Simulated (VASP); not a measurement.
# Sn (Immm) in VASP: further runs

The runs below take Sn through single point, with PBEsol+D3(BJ).

Program: VASP 6.6.1. These are calculated values, not measurements. Logs are shortened: lines on timing, memory, paths and dates and some standing lists are left out, and cuts for length are marked.

## Step 1: The cell of the first run

Symmetry: Immm, No. 71, orthorhombic system. The conventional cell has a = 3.729 Å, b = 3.835 Å, c = 4.490 Å, α = 90.00°, β = 90.00°, γ = 90.00°. Within 4.6 Å of Sn (site symmetry mmm) lie 14 Sn at 3.49 to 4.49 Å.

## Step 2: Single point, PBEsol+D3(BJ) (strain +0.080 along x and y, -0.040 along z)

INCAR reads:

```
PREC = Accurate ; ENCUT = 520
EDIFF = 1E-6 ; ISMEAR = 0
SIGMA = 0.15 ; LREAL = F
LASPH = T ; NELM = 100
ALGO = Fast ; ISIF = 2
LWAVE = F ; LCHARG = F
GGA = PS ; IVDW = 12
NBANDS = 13
```

KPOINTS reads:

```
Automatic mesh
0
Gamma
  20 20 20
```

POSCAR reads:

```
Sn
1.0
   -1.8646621200      1.9175907600      2.2448083200
    1.8646621200     -1.9175907600      2.2448083200
    1.8646621200      1.9175907600     -2.2448083200
Sn
1
Direct
    0.0000000000      0.0000000000      0.0000000000
```

Potentials or basis: VASP PAW PBE potentials, release 64 (Sn_d).

Launch:

```sh
> cat potpaw_PBE.64/Sn_d/POTCAR > POTCAR
> mpirun -np 1 vasp_std > vasp.out
```

OUTCAR:

```text
PREC = Accurate
   ENCUT = 520
   EDIFF = 1E-6
   ISMEAR = 0
   LREAL = F
   LASPH = T
   NELM = 100
   ISIF = 2
   GGA = PS
   IVDW = 12
 IVDW          = 12

 ion  position               nearest neighbor table
   1  0.000  0.000  0.000-

  LATTYP: Found a body centered orthorhombic cell.
 ALAT       =     3.7293242400
 B/A-ratio  =     1.0283851103
 C/A-ratio  =     1.2038686773

  Lattice vectors:

 A1 = (  -1.8646621200,   1.9175907600,   2.2448083200)
 A2 = (   1.8646621200,  -1.9175907600,   2.2448083200)
 A3 = (   1.8646621200,   1.9175907600,  -2.2448083200)

Analysis of symmetry for initial positions (statically):
=====================================================================
 Subroutine PRICEL returns:
 Original cell was already a primitive cell.

 Routine SETGRP: Setting up the symmetry group for a
 body centered orthorhombic supercell.

 Subroutine GETGRP returns: Found  8 space group operations
 (whereof  8 operations were pure point group operations)
 out of a pool of  8 trial point group operations.

The static configuration has the point symmetry D_2h.

Analysis of symmetry for dynamics (positions and initial velocities):
=====================================================================
 Subroutine PRICEL returns:
 Original cell was already a primitive cell.

 Routine SETGRP: Setting up the symmetry group for a
 body centered orthorhombic supercell.

 Subroutine GETGRP returns: Found  8 space group operations
 (whereof  8 operations were pure point group operations)
 out of a pool of  8 trial point group operations.

The dynamic configuration has the point symmetry D_2h.

 Subroutine INISYM returns: Found  8 space group operations
 (whereof  8 operations are pure point group operations),
 and found     1 'primitive' translations

----------------------------------------------------------------------------------------

                                     Primitive cell

  volume of cell :      32.1067

  direct lattice vectors                    reciprocal lattice vectors
    -1.864662120  1.917590760  2.244808320     0.000000000  0.260743851  0.222736167
     1.864662120 -1.917590760  2.244808320     0.268145094  0.000000000  0.222736167
     1.864662120  1.917590760 -2.244808320     0.268145094  0.260743851  0.000000000

  length of vectors
     3.491888248  3.491888248  3.491888248     0.342926750  0.348587423  0.374017577

  position of ions in fractional coordinates (direct lattice)
     0.000000000  0.000000000  0.000000000

  ion indices of the primitive-cell ions
   primitive index   ion index
                 1           1

----------------------------------------------------------------------------------------

 KPOINTS: Automatic mesh

Automatic generation of k-mesh.
 Grid dimensions read from file:
 generate k-points for:   20   20   20

 Generating k-lattice:

  Cartesian coordinates                     Fractional coordinates (reciprocal lattice)
     0.000000000  0.013037193  0.011136808     0.050000000  0.000000000  0.000000000
     0.013407255  0.000000000  0.011136808    -0.000000000  0.050000000  0.000000000
     0.013407255  0.013037193  0.000000000    -0.000000000  0.000000000  0.050000000

  Length of vectors
     0.017146338  0.017429371  0.018700879

  Shift w.r.t. Gamma in fractional coordinates (k-lattice)
     0.000000000  0.000000000  0.000000000

 Subroutine IBZKPT returns following result:
 ===========================================

 Found   1166 irreducible k-points:

 Following reciprocal coordinates:
            Coordinates               Weight
  0.000000  0.000000  0.000000      1.000000
  0.050000  0.000000  0.000000      4.000000
  0.100000  0.000000  0.000000      4.000000
  0.150000  0.000000  0.000000      4.000000
  0.200000  0.000000  0.000000      4.000000
  0.250000  0.000000  0.000000      4.000000
[... 16 lines left out ...]
 -0.450000  0.050000  0.000000      8.000000
 -0.400000  0.050000  0.000000      8.000000
 [... further k-points ...]
   k-points           NKPTS =   1166   k-points in BZ     NKDIM =   1166   number of bands    NBANDS=     13
   number of dos      NEDOS =    301   number of ions     NIONS =      1
   total plane-waves  NPLWV =  21952
   dimension x,y,z NGX =    28 NGY =   28 NGZ =   28
   dimension x,y,z NGXF=    56 NGYF=   56 NGZF=   56
   ions per type =               1
   NGX,Y,Z   is equivalent  to a cutoff of  13.33, 13.33, 13.33 a.u.
   NGXF,Y,Z  is equivalent  to a cutoff of  26.66, 26.66, 26.66 a.u.
 SYSTEM =  unknown system
   PREC   = accura    normal or accurate (medium, high low for compatibility)
   ISTART =      0    job   : 0-new  1-cont  2-samecut
   ICHARG =      2    charge: 1-file 2-atom 10-const
   ISPIN  =      1    spin polarized calculation?
   LNONCOLLINEAR =      F non collinear calculations
   LSORBIT =      F    spin-orbit coupling
   LASPH  =      T    aspherical Exc in radial PAW
   ENCUT  =  520.0 eV  38.22 Ry    6.18 a.u.   6.49  6.49  6.49*2*pi/ulx,y,z
   NELM   =    100;   NELMIN=  2; NELMDL= -5     # of ELM steps
   EDIFF  = 0.1E-05   stopping-criterion for ELM
   LREAL  =      F    real-space projection
   EDIFFG = 0.1E-04   stopping-criterion for IOM
   NSW    =      0    number of steps for IOM
   IBRION =     -1    ionic relax: 0-MD 1-quasi-New 2-CG
   NFREE  =      0    steps in history (QN), initial steepest desc. (CG)
   ISIF   =      2    stress and relaxation
   ISYM   =      2    0-nonsym 1-usesym 2-fastsym
   POTIM  = 0.5000    time-step for ionic-motion
   TEBEG  =    0.0;   TEEND  =   0.0 temperature during run
   PSTRESS=    0.0 pullay stress
   NELECT =      14.0000    total number of electrons
   NUPDOWN=      -1.0000    fix difference up-down
   EMIN   =  10.00;   EMAX   =-10.00  energy-range for DOS
   EFERMI =   0.00;   METHOD = LEGACY
   ISMEAR =     0;   SIGMA  =   0.15  broadening in eV -4-tet -1-fermi 0-gaus
   EFERMI_NEDOS =   21; number of points for ismear=-14 and -15
   IALGO  =     68    algorithm
   IMIX   =      4    mixing-type and parameters
     AMIX     =   0.40;   BMIX     =  1.00
     AMIX_MAG =   1.60;   BMIX_MAG =  1.00
  volume/ion in A,a.u.               =      32.11       216.67
  Fermi-wavevector in a.u.,A,eV,Ry     =   1.241421  2.345945 20.968291  1.541126
  Thomas-Fermi vector in A             =   2.375819
   LORBIT       =      0    0 simple, 1 ext, 2 COOP (PROOUT), +10 PAW based schemes
   GGA     = PS    functional components
   LHFCALC =     F    Hartree Fock is set to
   AEXX    =    0.0000 exact exchange contribution
   IVDW    =    12    specifies the selected vdW correction
   LEPSILON=     F    determine dielectric tensor
   LRPA    =     F    only Hartree local field effects (RPA)
 non-spin polarized calculation
 RMM-DIIS sequential band-by-band and
 Gauss-broadening in eV      SIGMA  =   0.15
  energy-cutoff  :      520.00
  volume of cell :       32.11
 maximum number of plane-waves:       886
 NGX is ok and might be reduce to    28

 number of electron      14.0000000 magnetization

 Free energy of the ion-electron system (eV)
  ---------------------------------------------------
  ext. energy  EPLUGINS =         0.00000000
  ---------------------------------------------------
  free energy    TOTEN  =        -4.08914428 eV

  energy without entropy =       -4.08169967  energy(sigma->0) =       -4.08542197

 E-fermi :   6.0953     XC(G=0):  -9.7456

 val. band max:        6.0919168451   @ k =   0.4000  -0.3500   0.2500
 cond. band min:       6.1010963719   @ k =   0.1000   0.2500  -0.0000
 fundamental gap:      0.0091795268
 Fermi energy:         6.0952807939

 k-point     1 :       0.0000    0.0000    0.0000
  band No.  band energies     occupation
      1     -15.3212      2.00000
      2     -15.3128      2.00000
      3     -15.2947      2.00000
      4     -15.2654      2.00000
      5     -15.2282      2.00000
      6      -3.9237      2.00000
      7      12.3745      0.00000
      8      12.4452      0.00000
      9      12.7819      0.00000
     10      16.7445      0.00000
     11      16.8449      0.00000
     12      17.3085      0.00000
     13      17.5704      0.00000

 k-point     2 :       0.0500    0.0000    0.0000
  band No.  band energies     occupation
      1     -15.3200      2.00000
      2     -15.3115      2.00000
      3     -15.2938      2.00000
      4     -15.2657      2.00000
      5     -15.2287      2.00000
      6      -3.8796      2.00000
      7      11.9303      0.00000
      8      12.3910      0.00000
      9      12.6639      0.00000
     10      16.2668      0.00000
     11      17.1643      0.00000
     12      17.3858      0.00000
     13      18.0038      0.00000

 k-point     3 :       0.1000    0.0000    0.0000
  band No.  band energies     occupation
      1     -15.3166      2.00000
      2     -15.3092      2.00000
      3     -15.2899      2.00000
      4     -15.2663      2.00000
      5     -15.2301      2.00000
      6      -3.7472      2.00000
      7      10.8257      0.00000
      8      12.3402      0.00000
      9      12.3567      0.00000
     10      15.8433      0.00000
     11      17.3342      0.00000
     12      17.3606      0.00000
     13      17.9377      0.00000
[... 305 lines left out ...]
 k-point    23 :      -0.4500    0.0500    0.0000
  band No.  band energies     occupation
      1     -15.3211      2.00000
      2     -15.2968      2.00000
      3     -15.2676      2.00000
      4     -15.2315      2.00000
      5     -15.2026      2.00000
      6      -0.9097      2.00000
      7       2.9573      2.00000
      8       9.8891      0.00000
      9      11.4183      0.00000
     10      14.6034      0.00000
     11      15.2090      0.00000
     12      16.5455      0.00000
     13      19.7274      0.00000

 k-point    24 :      -0.4000    0.0500    0.0000
  band No.  band energies     occupation
      1     -15.3195      2.00000
      2     -15.2965      2.00000
      3     -15.2680      2.00000
      4     -15.2330      2.00000
      5     -15.2121      2.00000
      6      -1.4628      2.00000
      7       3.8532      2.00000
      8      10.0913      0.00000
      9      11.4718      0.00000
     10      14.7294      0.00000
     11      15.2241      0.00000
     12      16.4299      0.00000
     13      20.2286      0.00000

 [... further k-points ...]

------------------------ aborting loop because EDIFF is reached ----------------------------------------

 Edisp (eV)   -0.35237

 E8    (eV) :    -0.2480

  FORCE on cell =-STRESS in cart. coord.  units (eV):
  Direction    XX          YY          ZZ          XY          YZ          ZX
  --------------------------------------------------------------------------------------
  -------------------------------------------------------------------------------------
  Total      -0.20876    -0.28017    -0.10224     0.00000     0.00000     0.00000
  in kB     -10.41757   -13.98096    -5.10181     0.00000     0.00000     0.00000
  external pressure =       -9.83 kB  Pullay stress =        0.00 kB

 VOLUME and BASIS-vectors are now :
 -----------------------------------------------------------------------------
  energy-cutoff  :      520.00
  volume of cell :       32.11
      direct lattice vectors                 reciprocal lattice vectors
    -1.864662120  1.917590760  2.244808320     0.000000000  0.260743851  0.222736167
     1.864662120 -1.917590760  2.244808320     0.268145094  0.000000000  0.222736167
     1.864662120  1.917590760 -2.244808320     0.268145094  0.260743851  0.000000000

 POSITION                                       TOTAL-FORCE (eV/Angst)
 -----------------------------------------------------------------------------------
      0.00000      0.00000      0.00000         0.000000      0.000000      0.000000
 -----------------------------------------------------------------------------------
    total drift:                               -0.000000     -0.000000     -0.000000

  FREE ENERGIE OF THE ION-ELECTRON SYSTEM (eV)
  ---------------------------------------------------
  free  energy   TOTEN  =        -4.4415133921 eV

  energy  without entropy=       -4.4340687849  energy(sigma->0) =       -4.43779109
```

Run time: 6.7 min. Hardware: 1 thread of Intel Xeon Platinum 8488C (Sapphire Rapids), shared host; peak memory 0.54 GiB.

What came out:

| Item | Value |
| --- | --- |
| Free energy | -4.4415 eV |
| Pressure | -1.0 GPa |
| Band gap on the k mesh | zero (bands 7 and 8 overlap by 8.00 eV) |
| Dispersion energy per atom | -0.352 eV |

Stress tensor (GPa, compression positive):
```
-1.04  0.00  0.00
 0.00 -1.40  0.00
 0.00  0.00 -0.51
```

Caveat: the cell differs from its parent crystal (strain +0.080 along x and y, -0.040 along z); the PAW data sets were made with another functional, which shifts forces and pressure a little; spin-orbit coupling is left out, which moves the levels of the heavy elements.

## Step 3: Single point, PBEsol+D3(BJ) (strain +0.080 along x and y, +0.080 along z)

INCAR reads:

```
SYSTEM = Sn
  PREC = Accurate
  ENCUT = 520
  EDIFF = 1E-6
  ISMEAR = 0
  SIGMA = 0.15
  LREAL = .FALSE.
  LASPH = .TRUE.
  NELM = 100
  ALGO = Fast
  ISIF = 2
  LWAVE = .FALSE.
  LCHARG = .FALSE.
  GGA = PS
  IVDW = 12
  NBANDS = 13
```

KPOINTS reads:

```
regular mesh
0
G
  20 20 20
  0 0 0
```

POSCAR reads:

```
Sn
1.0
   -1.8646621200      1.9175907600      2.5254093600
    1.8646621200     -1.9175907600      2.5254093600
    1.8646621200      1.9175907600     -2.5254093600
Sn
1
Direct
    0.0000000000      0.0000000000      0.0000000000
```

Potentials or basis: VASP PAW PBE potentials, release 64 (Sn_d).

Launch:

```sh
> cat potpaw_PBE.64/Sn_d/POTCAR > POTCAR
> mpirun -np 1 vasp_std > vasp.out
```

OUTCAR:

```text
SYSTEM = Sn
   PREC = Accurate
   ENCUT = 520
   EDIFF = 1E-6
   ISMEAR = 0
   LREAL = .FALSE.
   LASPH = .TRUE.
   NELM = 100
   ISIF = 2
   GGA = PS
   IVDW = 12
 IVDW          = 12

 ion  position               nearest neighbor table
   1  0.000  0.000  0.000-

  LATTYP: Found a body centered orthorhombic cell.
 ALAT       =     3.7293242400
 B/A-ratio  =     1.0283851103
 C/A-ratio  =     1.3543522620

  Lattice vectors:

 A1 = (  -1.8646621200,   1.9175907600,   2.5254093600)
[... 565 lines left out ...]
     13      16.1633      0.00000

 [... further k-points ...]

------------------------ aborting loop because EDIFF is reached ----------------------------------------

 Edisp (eV)   -0.42085

 E8    (eV) :    -0.2960

  FORCE on cell =-STRESS in cart. coord.  units (eV):
  Direction    XX          YY          ZZ          XY          YZ          ZX
  --------------------------------------------------------------------------------------
  -------------------------------------------------------------------------------------
  Total      -1.51841    -1.60333    -1.46377     0.00000     0.00000     0.00000
  in kB     -67.35225   -71.11915   -64.92853     0.00000     0.00000     0.00000
  external pressure =      -67.80 kB  Pullay stress =        0.00 kB

 VOLUME and BASIS-vectors are now :
 -----------------------------------------------------------------------------
  energy-cutoff  :      520.00
  volume of cell :       36.12
      direct lattice vectors                 reciprocal lattice vectors
    -1.864662120  1.917590760  2.525409360     0.000000000  0.260743851  0.197987704
     1.864662120 -1.917590760  2.525409360     0.268145094  0.000000000  0.197987704
     1.864662120  1.917590760 -2.525409360     0.268145094  0.260743851  0.000000000

 POSITION                                       TOTAL-FORCE (eV/Angst)
 -----------------------------------------------------------------------------------
      0.00000      0.00000      0.00000         0.000000     -0.000000      0.000000
 -----------------------------------------------------------------------------------
    total drift:                                0.000000      0.000000      0.000000

  FREE ENERGIE OF THE ION-ELECTRON SYSTEM (eV)
  ---------------------------------------------------
  free  energy   TOTEN  =        -4.3245757905 eV

  energy  without entropy=       -4.3176592982  energy(sigma->0) =       -4.32111754
```

stdout:

```text
POSCAR found type information on POSCAR Sn
 POSCAR found :  1 types and       1 ions
 scaLAPACK will be used
 -----------------------------------------------------------------------------
|                                                                             |
|                                                                             |
|     You enforced a specific xc type in the INCAR file but a different       |
[... 29 lines left out ...]
WARNING in EDDRMM: call to ZHEGV failed, returncode =   8  4     12
WARNING in EDDRMM: call to ZHEGV failed, returncode =   6  3     11
WARNING in EDDRMM: call to ZHEGV failed, returncode =   8  4     11
WARNING in EDDRMM: call to ZHEGV failed, returncode =   8  4     11
WARNING in EDDRMM: call to ZHEGV failed, returncode =   6  3     11
WARNING in EDDRMM: call to ZHEGV failed, returncode =   6  3     12
WARNING in EDDRMM: call to ZHEGV failed, returncode =   8  4     12
```

It took 3.5 min on 1 thread of AMD EPYC 9R45 (Zen 5), shared host; peak memory 0.55 GiB.

Results:

```
Free energy                : -4.3246 eV
Pressure                   : -6.8 GPa
Band gap on the k mesh     : zero (bands 7 and 8 overlap by 6.80 eV)
Dispersion energy per atom : -0.421 eV
```

Levels at points of the mesh, in eV from the Fermi level:
| k point | band 4 | band 5 | band 6 | band 7 | band 8 | band 9 | band 10 | band 11 |
| --- | --- | --- | --- | --- | --- | --- | --- | --- |
| (0.00, 0.00, 0.00) | -21.41 | -21.40 | -9.39 | 5.38 | 5.52 | 5.77 | 9.92 | 10.07 |
| (0.50, 0.00, 0.00) | -21.38 | -21.37 | -6.57 | -3.34 | 4.09 | 4.67 | 8.02 | 9.23 |
| (0.00, 0.50, 0.00) | -21.37 | -21.37 | -6.39 | -3.30 | 3.77 | 4.46 | 7.65 | 8.75 |
| (0.50, 0.50, 0.00) | -21.37 | -21.36 | -5.45 | -2.70 | 1.74 | 2.08 | 4.91 | 5.58 |
| (0.50, 0.50, 0.50) | -21.36 | -21.36 | -4.94 | -2.31 | 1.08 | 1.59 | 4.29 | 5.17 |

Caveat: the cell differs from its parent crystal (strain +0.080 along x and y, +0.080 along z); the cell stands under tension; the PAW data sets were made with another functional, which shifts forces and pressure a little; spin-orbit coupling is left out, which moves the levels of the heavy elements.
